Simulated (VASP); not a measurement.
# Si4Mo (Immm) in VASP: single point with PBE

Aim: the single point of Si4Mo with PBE.

Program: VASP 6.6.1. These are calculated values, not measurements. Logs are shortened: lines on timing, memory, paths and dates and some standing lists are left out, and cuts for length are marked.

## (1) The cell of the first run

It takes space group Immm (No. 71, orthorhombic). The conventional cell has a = 4.642 Å, b = 5.774 Å, c = 6.186 Å, α = 90.00°, β = 90.00°, γ = 90.00°. Si (site symmetry m) has 4 Si at 2.32 to 2.50 Å and 3 Mo at 2.58 to 2.85 Å within 3.1 Å. Mo (site symmetry mmm) has 12 Si at 2.58 to 2.85 Å within 3.4 Å.

The cell was generated, and may not be a known phase.

## (2) Single point, PBE

Input file INCAR:

```
SYSTEM = Si4Mo
ALGO = Normal
EDIFF = 1E-6
ENCUT = 500
GGA = PE
GGA_COMPAT = .FALSE.
ISIF = 2
ISMEAR = 0
LASPH = .TRUE.
LCHARG = .FALSE.
LREAL = .FALSE.
LWAVE = .FALSE.
NBANDS = 23
NELM = 120
PREC = Accurate
SIGMA = 0.1
```

Input file KPOINTS:

```
k-points
0
G
  6 6 6
  0 0 0
```

Input file POSCAR:

```
Si4Mo
1.0
   -2.3210067513      2.8872419553      3.0927540849
    2.3210067513     -2.8872419553      3.0927540849
    2.3210067513      2.8872419553     -3.0927540849
Si Mo
4 1
Direct
    0.0175097230      0.3128646390      0.7046450839
    0.9824902770      0.6871353610      0.2953549161
    0.3917804449      0.6871353610      0.7046450839
    0.6082195551      0.3128646390      0.2953549161
    0.0000000000      0.0000000000      0.0000000000
```

Potentials or basis: VASP PAW PBE potentials, release 64 (Si, Mo_sv).

Started as:

```console
> cat potpaw_PBE.64/Si/POTCAR potpaw_PBE.64/Mo_sv/POTCAR > POTCAR
> mpirun -np 1 vasp_std > vasp.out
```

OUTCAR:

```text
SYSTEM = Si4Mo
   EDIFF = 1E-6
   ENCUT = 500
   GGA = PE
   ISIF = 2
   ISMEAR = 0
   LASPH = .TRUE.
   LREAL = .FALSE.
   NELM = 120
   PREC = Accurate

 ion  position               nearest neighbor table
   1  0.018  0.313  0.705-   3 2.32   4 2.36   2 2.50   2 2.50   5 2.58   5 2.85   5 2.85
   2  0.982  0.687  0.295-   4 2.32   3 2.36   1 2.50   1 2.50   5 2.58   5 2.85   5 2.85
   3  0.392  0.687  0.705-   1 2.32   2 2.36   4 2.50   4 2.50   5 2.58   5 2.85   5 2.85
   4  0.608  0.313  0.295-   2 2.32   1 2.36   3 2.50   3 2.50   5 2.58   5 2.85   5 2.85
   5  0.000  0.000  0.000-   4 2.58   3 2.58   2 2.58   1 2.58   2 2.85   1 2.85   4 2.85   3 2.85
                             4 2.85   3 2.85   2 2.85   1 2.85

  LATTYP: Found a body centered orthorhombic cell.
 ALAT       =     4.6420135026
 B/A-ratio  =     1.2439610327
 C/A-ratio  =     1.3325054239

  Lattice vectors:

 A1 = (  -2.3210067513,   2.8872419553,   3.0927540849)
 A2 = (   2.3210067513,  -2.8872419553,   3.0927540849)
 A3 = (   2.3210067513,   2.8872419553,  -3.0927540849)

Analysis of symmetry for initial positions (statically):
=====================================================================
 Subroutine PRICEL returns:
 Original cell was already a primitive cell.

 Routine SETGRP: Setting up the symmetry group for a
 body centered orthorhombic supercell.

 Subroutine GETGRP returns: Found  8 space group operations
 (whereof  8 operations were pure point group operations)
 out of a pool of  8 trial point group operations.

The static configuration has the point symmetry D_2h.

Analysis of symmetry for dynamics (positions and initial velocities):
=====================================================================
 Subroutine PRICEL returns:
 Original cell was already a primitive cell.

 Routine SETGRP: Setting up the symmetry group for a
 body centered orthorhombic supercell.

 Subroutine GETGRP returns: Found  8 space group operations
 (whereof  8 operations were pure point group operations)
 out of a pool of  8 trial point group operations.

The dynamic configuration has the point symmetry D_2h.

 Subroutine INISYM returns: Found  8 space group operations
 (whereof  8 operations are pure point group operations),
 and found     1 'primitive' translations

[... 99 lines left out ...]
   NELM   =    120;   NELMIN=  2; NELMDL= -5     # of ELM steps
   EDIFF  = 0.1E-05   stopping-criterion for ELM
   LREAL  =      F    real-space projection
   EDIFFG = 0.1E-04   stopping-criterion for IOM
   NSW    =      0    number of steps for IOM
   IBRION =     -1    ionic relax: 0-MD 1-quasi-New 2-CG
   NFREE  =      0    steps in history (QN), initial steepest desc. (CG)
   ISIF   =      2    stress and relaxation
   ISYM   =      2    0-nonsym 1-usesym 2-fastsym
   POTIM  = 0.5000    time-step for ionic-motion
   TEBEG  =    0.0;   TEEND  =   0.0 temperature during run
   PSTRESS=    0.0 pullay stress
   NELECT =      30.0000    total number of electrons
   NUPDOWN=      -1.0000    fix difference up-down
   EMIN   =  10.00;   EMAX   =-10.00  energy-range for DOS
   EFERMI =   0.00;   METHOD = LEGACY
   ISMEAR =     0;   SIGMA  =   0.10  broadening in eV -4-tet -1-fermi 0-gaus
   EFERMI_NEDOS =   21; number of points for ismear=-14 and -15
   IALGO  =     38    algorithm
   IMIX   =      4    mixing-type and parameters
     AMIX     =   0.40;   BMIX     =  1.00
     AMIX_MAG =   1.60;   BMIX_MAG =  1.00
  volume/ion in A,a.u.               =      16.58       111.89
  Fermi-wavevector in a.u.,A,eV,Ry     =   1.166613  2.204579 18.517347  1.360987
  Thomas-Fermi vector in A             =   2.303124
   LORBIT       =      0    0 simple, 1 ext, 2 COOP (PROOUT), +10 PAW based schemes
   GGA     = PE    functional components
   LHFCALC =     F    Hartree Fock is set to
   AEXX    =    0.0000 exact exchange contribution
   IVDW    =     0    specifies the selected vdW correction
   LEPSILON=     F    determine dielectric tensor
   LRPA    =     F    only Hartree local field effects (RPA)
 non-spin polarized calculation
 Gauss-broadening in eV      SIGMA  =   0.10
  energy-cutoff  :      500.00
  volume of cell :       82.90
 maximum number of plane-waves:      2133
   NGX = 17   NGY = 17   NGZ = 17

 number of electron      30.0000001 magnetization

 Free energy of the ion-electron system (eV)
  ---------------------------------------------------
  ext. energy  EPLUGINS =         0.00000000
  ---------------------------------------------------
  free energy    TOTEN  =       -31.96528421 eV

  energy without entropy =      -31.94611453  energy(sigma->0) =      -31.95569937

 E-fermi :   8.5421     XC(G=0): -10.8499

 val. band max:        8.5396767132   @ k =   0.5000   0.5000   0.3333
 cond. band min:       8.5464762137   @ k =   0.5000  -0.3333   0.1667
 fundamental gap:      0.0067995006
 Fermi energy:         8.5420815832

 k-point     1 :       0.0000    0.0000    0.0000
  band No.  band energies     occupation
      1     -52.2627      2.00000
      2     -26.4098      2.00000
      3     -26.3858      2.00000
      4     -26.3638      2.00000
      5      -4.1070      2.00000
      6       1.0827      2.00000
[... 613 lines left out ...]
     22      13.7454      0.00000
     23      14.1949      0.00000

 [... further k-points ...]

------------------------ aborting loop because EDIFF is reached ----------------------------------------

  FORCE on cell =-STRESS in cart. coord.  units (eV):
  Direction    XX          YY          ZZ          XY          YZ          ZX
  --------------------------------------------------------------------------------------
  -------------------------------------------------------------------------------------
  Total        0.8152216      0.1072442      0.2035448     -0.0000000      0.0000000      0.0000000
  in kB       15.7551040      2.0726194      3.9337396     -0.0000000      0.0000000      0.0000000
  external PRESSURE =       7.2538210 kB  Pullay stress =       0.0000000 kB

 VOLUME and BASIS-vectors are now :
 -----------------------------------------------------------------------------
  energy-cutoff  :      500.00
  volume of cell :       82.90
      direct lattice vectors                 reciprocal lattice vectors
    -2.321006751  2.887241955  3.092754085     0.000000000  0.173175649  0.161668205
     2.321006751 -2.887241955  3.092754085     0.215423759  0.000000000  0.161668205
     2.321006751  2.887241955 -3.092754085     0.215423759  0.173175649  0.000000000

 POSITION                                       TOTAL-FORCE (eV/Angst)
 -----------------------------------------------------------------------------------
      2.32101      1.18172     -1.15753        -0.000000      0.006029     -0.058180
      0.00000      1.70552      4.25028         0.000000     -0.006029      0.058180
      2.32101      1.18172      1.15753         0.000000      0.006029      0.058180
      0.00000      1.70552      1.93523        -0.000000     -0.006029     -0.058180
      0.00000      0.00000      0.00000         0.000000      0.000000     -0.000000
 -----------------------------------------------------------------------------------
    total drift:                               -0.000000     -0.000000      0.000000

  FREE ENERGIE OF THE ION-ELECTRON SYSTEM (eV)
  ---------------------------------------------------
  free  energy   TOTEN  =       -31.9652842145 eV

  energy  without entropy=      -31.9461145286  energy(sigma->0) =      -31.95569937
```

Run time: 71 s. Hardware: 1 thread of Intel Xeon (Emerald Rapids), shared host; peak memory 0.24 GiB.

Results:

* Free energy: -31.9653 eV
* Pressure: 0.7 GPa
* Largest force: 0.058 eV/Å
* Band gap on the k mesh: zero (bands 15 and 16 overlap by 1.31 eV)

Forces on the atoms (eV/Å):
```
Si   0.000  0.006 -0.058
Si   0.000 -0.006  0.058
Si   0.000  0.006  0.058
Si   0.000 -0.006 -0.058
Mo   0.000  0.000  0.000
```

Levels at points of the mesh, in eV from the Fermi level:
| k point | band 13 | band 14 | band 15 | band 16 | band 17 | band 18 |
| --- | --- | --- | --- | --- | --- | --- |
| (0.00, 0.00, 0.00) | -1.38 | -0.80 | -0.35 | -0.19 | 2.00 | 2.73 |
| (0.50, 0.00, 0.00) | -1.53 | -0.85 | -0.56 | 0.38 | 1.45 | 1.93 |
| (0.00, 0.50, 0.00) | -2.26 | -1.69 | 0.73 | 0.95 | 2.88 | 2.96 |
| (0.50, 0.50, 0.00) | -1.97 | -1.72 | 0.62 | 0.76 | 2.96 | 3.21 |
| (0.50, 0.50, 0.50) | -1.68 | -1.12 | -0.02 | 0.28 | 0.81 | 1.16 |
